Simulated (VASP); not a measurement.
Write the native input for VASP 6.6.1 that does the following.

```
Task                   : single point
Functional             : PBEsol
Potentials or basis    : VASP PAW PBE potentials, release 64 (Si, Zr_sv, H)
Cutoff                 : 520 eV
k mesh                 : 8 × 8 × 1
Occupations            : gaussian, width 0.1 eV
Spin                   : no spin polarisation
Dipole correction      : yes
Further INCAR settings : ALGO = Normal; EDIFF = 1e-06; NBANDS = 52
```

The structure of Zr4Si8H lies in POSCAR:

```
Zr4Si8H
1.0
    3.6567655750      0.0000000000      0.0000000000
    0.0000000000      3.6742585520      0.0000000000
    0.0000000000      0.0000000000     31.4530958601
Si Zr H
8 4 1
Direct
    0.2500000000      0.5000000000      0.2702436682
    0.7500000000      0.0000000000      0.2704583514
    0.2500000000      0.0000000000      0.3611375859
    0.7500000000      0.0000000000      0.4111138191
    0.2500000000      0.0000000000      0.5024279006
    0.7500000000      0.5000000000      0.5023556793
    0.2500000000      0.5000000000      0.5953667887
    0.7500000000      0.5000000000      0.6480932133
    0.7500000000      0.5000000000      0.3376312043
    0.2500000000      0.5000000000      0.4346202008
    0.7500000000      0.0000000000      0.5691137127
    0.2500000000      0.0000000000      0.6619846606
    0.7500000000      0.5000000000      0.7009123399
```

These files were run (other wordings do the same):

INCAR

```
SYSTEM = Zr4Si8H
ALGO = Normal ; DIPOL = 0.5 0.5 0.482
EDIFF = 1E-6 ; ENCUT = 520
GGA = PS ; IDIPOL = 3
ISIF = 2 ; ISMEAR = 0
LASPH = .True. ; LCHARG = .False.
LDIPOL = .True. ; LREAL = .False.
LWAVE = .False. ; NBANDS = 52
NELM = 80 ; PREC = Accurate
SIGMA = 0.1
```

KPOINTS

```
k-points
0
Gamma
  8 8 1
  0 0 0
```

Potentials or basis: VASP PAW PBE potentials, release 64 (Si, Zr_sv, H).

Launch:

```sh
$ cat potpaw_PBE.64/Si/POTCAR potpaw_PBE.64/Zr_sv/POTCAR potpaw_PBE.64/H/POTCAR > POTCAR
$ mpirun -np 1 vasp_std > vasp.out
```

Results of the run:

```yaml
Largest_force: 0.676 eV/Å
Band_gap_on_the_k_mesh: zero (an odd number of electrons rules out a gap without spin polarisation)
```

Caveat: the PAW data sets were made with another functional, which shifts forces and pressure a little; an odd number of electrons without spin polarisation forces a metal; a magnetic or distorted state may lie lower.

It took 64 min on 1 thread of Intel Xeon 8259CL, on a shared host, peak memory 0.71 GiB.
